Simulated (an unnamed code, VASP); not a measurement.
One calculation of Te, two programs

File INCAR:

```
  PREC = Accurate
  ENCUT = 520
  EDIFF = 1E-8
  ISMEAR = -1
  SIGMA = 0.05
  LREAL = False
  LASPH = True
  NELM = 60
  ALGO = Normal
  ISIF = 2
  LWAVE = False
  LCHARG = False
  GGA = PE
  LEFG = True
  NBANDS = 16
```

KPOINTS

```
regular mesh
0
Gamma
  8 8 8
```

File POSCAR:

```
Te
1.0
    4.2103880000     -2.3288590000      0.0186290000
    4.2578120000      2.4135410000      0.0660530000
   -0.0908765000      0.0382690000      3.9560455000
Te
3
Direct
    0.6760000000      0.6760000000      0.6750000000
    0.3240000000      0.3240000000      0.3250000000
    0.0000000000      0.0000000000      0.0000000000
```

Input for the unnamed code:

```yaml
crystal:
  lattice:
    - [4.210388, -2.328859, 0.018629]
    - [4.257812, 2.413541, 0.066053]
    - [-0.0908765, 0.038269, 3.9560455]
  atoms:
    - { symbol: Te, position: [0.676, 0.676, 0.675] }
    - { symbol: Te, position: [0.324, 0.324, 0.325] }
    - { symbol: Te, position: [0.0, 0.0, 0.0] }
kpoints:
  mp_grid: { grid: [8, 8, 8] }
scf:
  occupations: { method: fermi_dirac, width: 0.05 }
hamiltonian:
  xc: pbe
  pseudopotentials: { kind: paw }
output:
  forces: true
  stress: true
  eigenvalues: true
  efg: { contact_densities: true }
```

Change from the starting cell: equal xy, yz and zx shear strains of +2 %, PAW files.

Alike in both runs: task electric field gradients; functional PBE; k mesh 8 × 8 × 8; occupations fermi-dirac, width 0.05 eV; no spin polarisation.

```csv
,VASP,unnamed code
version,VASP 6.6.1,unnamed code
potentials or method,"VASP PAW PBE potentials, release 64 (Te)","PAW with the unnamed code's default frozen-core files, scalar-relativistic"
plane-wave cutoff (eV),520,420
valence electrons in the cell,18,48
```

```csv
,VASP,unnamed code,unnamed code less VASP
pressure (GPa),9.4,9.4,+0.05
"traceless stress, the component that is largest in VASP (GPa)",-0.69,-0.71,-0.013
rms of the force components (eV/Å),0.221,0.219,-0.0013
size of Vzz on the site where it differs most (V/Å²),312.6,326.4,+13.79
```

Atom by atom the forces differ by 0.002 eV/Å (rms over components). VASP's potentials hold 18 valence electrons a cell and the unnamed code's 48, so a difference there can come from the potentials and not from the codes.

Neither program's run includes spin-orbit coupling.

How long it took:

|  | unnamed code | VASP |
| --- | --- | --- |
| wall time | 34 s | not given |
| run on | 1 thread | 1 core |
| processor | Arm Neoverse V1 | AMD EPYC 9R45 (Zen 5) |
| launch command | `dft run input.yaml --threads 1 --pin off --max-ram 4096MiB --backend cpu --events-out ev --progress --plain --runs-dir out` | `mpirun -np 1 vasp_std > vasp.out` |

Each run was timed once on a shared host, so it is rough. A time includes anything else that the run computed. The unnamed code was a development build. These times show the scale of the cost.
